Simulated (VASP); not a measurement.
# BeS (R3m) in VASP: single point with HSE06

Aim: the single point of BeS with HSE06.

Everything below comes from runs of VASP 6.6.1. Logs are shortened: lines on timing, memory, paths and dates and some standing lists are left out, and cuts for length are marked.

## 1. The cell of the first run

The structure is trigonal, space group R3m (No. 160). The conventional cell has a = 3.586 Å, b = 3.586 Å, c = 8.313 Å, α = 90.00°, β = 90.00°, γ = 120.00°. Be (site symmetry 3m) has 4 S at 2.10 to 2.18 Å within 2.8 Å. S (site symmetry 3m) has 4 Be at 2.10 to 2.18 Å within 2.8 Å.

## 2. Single point, HSE06 (epitaxial 111 strain +4.2%)

POSCAR

```
BeS
1.0
   -0.0905606894      2.4450126801      2.4450126801
    2.4450126801     -0.0905606894      2.4450126801
    2.4450126801      2.4450126801     -0.0905606894
Be S
1 1
Direct
   -0.0014497652     -0.0014497652     -0.0014497652
    0.2514497652      0.2514497652      0.2514497652
```

INCAR.step1

```
SYSTEM = BeS
PREC = Accurate ; ENCUT = 520
EDIFF = 1E-5 ; ISMEAR = 0
SIGMA = 0.01 ; LREAL = .False.
LASPH = .True. ; NELM = 120
ALGO = Normal ; ISIF = 2
LWAVE = .True. ; LCHARG = .False.
GGA = PE ; NBANDS = 11
GGA_COMPAT = .False.
```

INCAR.step2

```
SYSTEM = BeS
PREC = Accurate ; ENCUT = 520
EDIFF = 1E-6 ; ISMEAR = 0
SIGMA = 0.01 ; LREAL = .False.
LASPH = .True. ; NELM = 120
ALGO = Normal ; ISIF = 2
LWAVE = .False. ; LCHARG = .False.
GGA = PE ; LHFCALC = .True.
HFSCREEN = 0.2079 ; PRECFOCK = Normal
ISTART = 1 ; NBANDS = 11
GGA_COMPAT = .False.
```

KPOINTS

```
regular mesh
0
Gamma
  6 6 6
  0 0 0
```

Potentials or basis: VASP PAW PBE potentials, release 64 (Be, S).

Launch:

```
$ cat potpaw_PBE.64/Be/POTCAR potpaw_PBE.64/S/POTCAR > POTCAR
$ cp INCAR.step1 INCAR
$ mpirun -np 1 vasp_std > vasp.out
$ cp INCAR.step2 INCAR
$ mpirun -np 1 vasp_std > vasp.out
```

OUTCAR:

```text
SYSTEM = BeS
   PREC = Accurate
   ENCUT = 520
   EDIFF = 1E-6
   ISMEAR = 0
   LREAL = .False.
   LASPH = .True.
   NELM = 120
   ISIF = 2
   GGA = PE
   LHFCALC = .True.
   HFSCREEN = 0.2079
   PRECFOCK = Normal
   ISTART = 1

 ion  position               nearest neighbor table
   1  0.999  0.999  0.999-   2 2.10   2 2.18   2 2.18   2 2.18
   2  0.251  0.251  0.251-   1 2.10   1 2.18   1 2.18   1 2.18

  LATTYP: Found a trigonal (rhomboedric) cell.
 ALAT       =     3.4589558034
 COS(alpha) =     0.4626437087

  Lattice vectors:

 A1 = (  -0.0905606894,   2.4450126801,   2.4450126801)
 A2 = (   2.4450126801,  -0.0905606894,   2.4450126801)
 A3 = (   2.4450126801,   2.4450126801,  -0.0905606894)

Analysis of symmetry for initial positions (statically):
=====================================================================
 Subroutine PRICEL returns:
 Original cell was already a primitive cell.

 Routine SETGRP: Setting up the symmetry group for a
 trigonal (rhombohedral) supercell.

 Subroutine GETGRP returns: Found  6 space group operations
 (whereof  6 operations were pure point group operations)
 out of a pool of 12 trial point group operations.

The static configuration has the point symmetry C_3v.

Analysis of symmetry for dynamics (positions and initial velocities):
=====================================================================
 Subroutine PRICEL returns:
 Original cell was already a primitive cell.

 Routine SETGRP: Setting up the symmetry group for a
 trigonal (rhombohedral) supercell.

 Subroutine GETGRP returns: Found  6 space group operations
 (whereof  6 operations were pure point group operations)
 out of a pool of 12 trial point group operations.

The dynamic configuration has the point symmetry C_3v.

 Subroutine INISYM returns: Found  6 space group operations
 (whereof  6 operations are pure point group operations),
 and found     1 'primitive' translations

----------------------------------------------------------------------------------------

                                     Primitive cell

  volume of cell :      30.8564

  direct lattice vectors                    reciprocal lattice vectors
    -0.090560689  2.445012680  2.445012680    -0.193473219  0.200914895  0.200914895
     2.445012680 -0.090560689  2.445012680     0.200914895 -0.193473219  0.200914895
     2.445012680  2.445012680 -0.090560689     0.200914895  0.200914895 -0.193473219

  length of vectors
     3.458955803  3.458955803  3.458955803     0.343752057  0.343752057  0.343752057

  position of ions in fractional coordinates (direct lattice)
     0.998550235  0.998550235  0.998550235
     0.251449765  0.251449765  0.251449765

  ion indices of the primitive-cell ions
   primitive index   ion index
                 1           1
                 2           2

----------------------------------------------------------------------------------------

 KPOINTS: regular mesh

Automatic generation of k-mesh.
 Grid dimensions read from file:
 generate k-points for:    6    6    6

 Generating k-lattice:

  Cartesian coordinates                     Fractional coordinates (reciprocal lattice)
    -0.032245537  0.033485816  0.033485816     0.166666667  0.000000000  0.000000000
     0.033485816 -0.032245537  0.033485816     0.000000000  0.166666667  0.000000000
     0.033485816  0.033485816 -0.032245537     0.000000000  0.000000000  0.166666667

  Length of vectors
     0.057292009  0.057292009  0.057292009

  Shift w.r.t. Gamma in fractional coordinates (k-lattice)
     0.000000000  0.000000000  0.000000000

 Subroutine IBZKPT returns following result:
 ===========================================

 Found     32 irreducible k-points:

 Following reciprocal coordinates:
            Coordinates               Weight
  0.000000  0.000000  0.000000      1.000000
  0.166667 -0.000000 -0.000000      6.000000
  0.333333 -0.000000 -0.000000      6.000000
  0.500000  0.000000 -0.000000      3.000000
  0.166667  0.166667 -0.000000      6.000000
  0.333333  0.166667 -0.000000     12.000000
[... 16 lines left out ...]
  0.500000  0.500000  0.166667      6.000000
 -0.333333  0.500000  0.166667     12.000000
 [... further k-points ...]
   k-points           NKPTS =     32   k-points in BZ     NKDIM =    216   number of bands    NBANDS=     11
   number of dos      NEDOS =    301   number of ions     NIONS =      2
   total plane-waves  NPLWV =  21952
   dimension x,y,z NGX =    28 NGY =   28 NGZ =   28
   dimension x,y,z NGXF=    56 NGYF=   56 NGZF=   56
   ions per type =               1   1
   NGX,Y,Z   is equivalent  to a cutoff of  13.46, 13.46, 13.46 a.u.
   NGXF,Y,Z  is equivalent  to a cutoff of  26.91, 26.91, 26.91 a.u.
 SYSTEM =  BeS
   PREC   = accura    normal or accurate (medium, high low for compatibility)
   ISTART =      1    job   : 0-new  1-cont  2-samecut
   ICHARG =      0    charge: 1-file 2-atom 10-const
   ISPIN  =      1    spin polarized calculation?
   LNONCOLLINEAR =      F non collinear calculations
   LSORBIT =      F    spin-orbit coupling
   LASPH  =      T    aspherical Exc in radial PAW
   ENCUT  =  520.0 eV  38.22 Ry    6.18 a.u.   6.43  6.43  6.43*2*pi/ulx,y,z
   NELM   =    120;   NELMIN=  2; NELMDL=  0     # of ELM steps
   EDIFF  = 0.1E-05   stopping-criterion for ELM
   LREAL  =      F    real-space projection
   EDIFFG = 0.1E-04   stopping-criterion for IOM
   NSW    =      0    number of steps for IOM
   IBRION =     -1    ionic relax: 0-MD 1-quasi-New 2-CG
   NFREE  =      0    steps in history (QN), initial steepest desc. (CG)
   ISIF   =      2    stress and relaxation
   ISYM   =      3    0-nonsym 1-usesym 2-fastsym
   POTIM  = 0.5000    time-step for ionic-motion
   TEBEG  =    0.0;   TEEND  =   0.0 temperature during run
   PSTRESS=    0.0 pullay stress
   NELECT =       8.0000    total number of electrons
   NUPDOWN=      -1.0000    fix difference up-down
   EMIN   =  10.00;   EMAX   =-10.00  energy-range for DOS
   EFERMI =   0.00;   METHOD = LEGACY
   ISMEAR =     0;   SIGMA  =   0.01  broadening in eV -4-tet -1-fermi 0-gaus
   EFERMI_NEDOS =   21; number of points for ismear=-14 and -15
   IALGO  =     38    algorithm
   IMIX   =      1    mixing-type and parameters
     AMIX     =   0.40;   BMIX     =  1.00
     AMIX_MAG =   1.60;   BMIX_MAG =  1.00
  volume/ion in A,a.u.               =      15.43       104.11
  Fermi-wavevector in a.u.,A,eV,Ry     =   1.043894  1.972674 14.826471  1.089715
  Thomas-Fermi vector in A             =   2.178623
   LORBIT       =      0    0 simple, 1 ext, 2 COOP (PROOUT), +10 PAW based schemes
   GGA     = PE    functional components
   LHFCALC =     T    Hartree Fock is set to
   PRECFOCK=normal    Normal, Fast or Accurate (Low or Medium for compatibility)
   ENCUT4O =  -1.0   cutoff for four orbital integrals eV
   NKREDX  =     1    reduce k-point grid by
   NKREDY  =     1    reduce k-point grid by
   NKREDZ  =     1    reduce k-point grid by
   AEXX    =    0.2500 exact exchange contribution
   HFSCREEN=    0.2079 screening length (either q_TF or 0.3 A-1)
   HFSCREENC=   0.2079 screening length for correlation (either q_TF or 0.3 A-1)
   ENCUTFOCK=  -1.0 apply spherical cutoff to Coloumb kernel
   IVDW    =     0    specifies the selected vdW correction
   LEPSILON=     F    determine dielectric tensor
   LRPA    =     F    only Hartree local field effects (RPA)
 non-spin polarized calculation
 Gauss-broadening in eV      SIGMA  =   0.01
  energy-cutoff  :      520.00
  volume of cell :       30.86
 maximum number of plane-waves:       857
 NGX is ok and might be reduce to    28
  NGX = 20; NGY = 20; NGZ = 20

 number of electron       8.0000001 magnetization

 Free energy of the ion-electron system (eV)
  ---------------------------------------------------
  ext. energy  EPLUGINS =         0.00000000
  ---------------------------------------------------
  free energy    TOTEN  =       -11.30850256 eV

  energy without entropy =      -11.30850256  energy(sigma->0) =      -11.30850256

 E-fermi :   2.9781     XC(G=0):  -7.8359

 val. band max:        2.9260872026   @ k =   0.0000   0.0000   0.0000
 cond. band min:       6.9150782504   @ k =   0.5000   0.5000  -0.0000
 fundamental gap:      3.9889910478
 Fermi energy:         2.9781403516

 k-point     1 :       0.0000    0.0000    0.0000
  band No.  band energies     occupation
      1     -11.8051      2.00000
      2       2.6514      2.00000
      3       2.6514      2.00000
      4       2.9261      2.00000
      5       8.8549      0.00000
      6       9.3863      0.00000
      7       9.3863      0.00000
      8      10.4069      0.00000
      9      16.8566      0.00000
     10      16.8566      0.00000
     11      18.4065      0.00000

 k-point     2 :       0.1667   -0.0000   -0.0000
  band No.  band energies     occupation
      1     -11.5087      2.00000
      2       0.7867      2.00000
      3       2.3915      2.00000
      4       2.5846      2.00000
      5       9.2111      0.00000
      6       9.9193      0.00000
      7      10.5114      0.00000
      8      11.3526      0.00000
      9      15.7928      0.00000
     10      16.1354      0.00000
     11      18.3568      0.00000

 k-point     3 :       0.3333   -0.0000   -0.0000
  band No.  band energies     occupation
      1     -10.7849      2.00000
      2      -1.8957      2.00000
      3       1.9693      2.00000
      4       2.0803      2.00000
      5       9.2121      0.00000
      6      10.4226      0.00000
      7      10.9320      0.00000
      8      13.9063      0.00000
      9      16.2283      0.00000
     10      16.9962      0.00000
     11      18.0583      0.00000
[... 267 lines left out ...]
 k-point    23 :       0.5000    0.5000    0.1667
  band No.  band energies     occupation
      1      -9.8128      2.00000
      2      -2.1002      2.00000
      3      -0.1961      2.00000
      4       0.2481      2.00000
      5       7.6940      0.00000
      6      10.2499      0.00000
      7      13.9977      0.00000
      8      14.4059      0.00000
      9      18.3476      0.00000
     10      19.6873      0.00000
     11      20.2147      0.00000

 k-point    24 :      -0.3333    0.5000    0.1667
  band No.  band energies     occupation
      1      -9.6843      2.00000
      2      -1.9558      2.00000
      3      -0.6501      2.00000
      4      -0.2918      2.00000
      5       8.8566      0.00000
      6      10.6007      0.00000
      7      13.5156      0.00000
      8      14.5797      0.00000
      9      17.9488      0.00000
     10      18.3752      0.00000
     11      20.9458      0.00000

 [... further k-points ...]
[... 5 lines left out ...]
  --------------------------------------------------------------------------------------
  -------------------------------------------------------------------------------------
  Total       -1.2517768     -1.2517768     -1.2517768      0.5285266      0.5285266      0.5285266
  in kB      -64.9968531    -64.9968531    -64.9968531     27.4430423     27.4430423     27.4430423
  external PRESSURE =     -64.9968531 kB  Pullay stress =       0.0000000 kB

 VOLUME and BASIS-vectors are now :
 -----------------------------------------------------------------------------
  energy-cutoff  :      520.00
  volume of cell :       30.86
      direct lattice vectors                 reciprocal lattice vectors
    -0.090560689  2.445012680  2.445012680    -0.193473219  0.200914895  0.200914895
     2.445012680 -0.090560689  2.445012680     0.200914895 -0.193473219  0.200914895
     2.445012680  2.445012680 -0.090560689     0.200914895  0.200914895 -0.193473219

 POSITION                                       TOTAL-FORCE (eV/Angst)
 -----------------------------------------------------------------------------------
      4.79251      4.79251      4.79251        -0.002914     -0.002914     -0.002914
      1.20682      1.20682      1.20682         0.002914      0.002914      0.002914
 -----------------------------------------------------------------------------------
    total drift:                               -0.000011     -0.000011     -0.000010

  FREE ENERGIE OF THE ION-ELECTRON SYSTEM (eV)
  ---------------------------------------------------
  free  energy   TOTEN  =       -11.3085025559 eV

  energy  without entropy=      -11.3085025559  energy(sigma->0) =      -11.30850256
```

It took 16 min on 1 thread of AMD EPYC 7R43 (Zen 3), shared host; peak memory 0.23 GiB.

Results:

| Item | Value |
| --- | --- |
| Free energy | -11.3085 eV |
| Pressure | -6.5 GPa |
| Largest force | 0.005 eV/Å |
| Band gap on the k mesh | 3.99 eV (least direct gap 5.93 eV) |

Forces in eV/Å, atoms in the order of the input:
```
Be  -0.003 -0.003 -0.003
S    0.003  0.003  0.003
```

Levels at points of the mesh, in eV from the valence-band top:
| k point | band 1 | band 2 | band 3 | band 4 | band 5 | band 6 | band 7 | band 8 | band 9 |
| --- | --- | --- | --- | --- | --- | --- | --- | --- | --- |
| (0.00, 0.00, 0.00) | -14.73 | -0.27 | -0.27 | 0.00 | 5.93 | 6.46 | 6.46 | 7.48 | 13.93 |
| (0.50, 0.00, 0.00) | -13.24 | -6.02 | -1.13 | -1.06 | 6.24 | 7.45 | 7.94 | 11.99 | 15.39 |
| (0.50, 0.50, 0.00) | -12.64 | -5.31 | -2.99 | -2.54 | 3.99 | 5.88 | 13.40 | 13.69 | 16.02 |
| (0.50, 0.50, 0.50) | -12.96 | -5.98 | -1.46 | -1.46 | 5.70 | 7.33 | 7.33 | 11.75 | 16.00 |

Caveat: the cell differs from its parent crystal (epitaxial 111 strain +4.2%); the cell stands under tension; the PAW data sets were made with another functional, which shifts forces and pressure a little. A k mesh can miss the band edges.
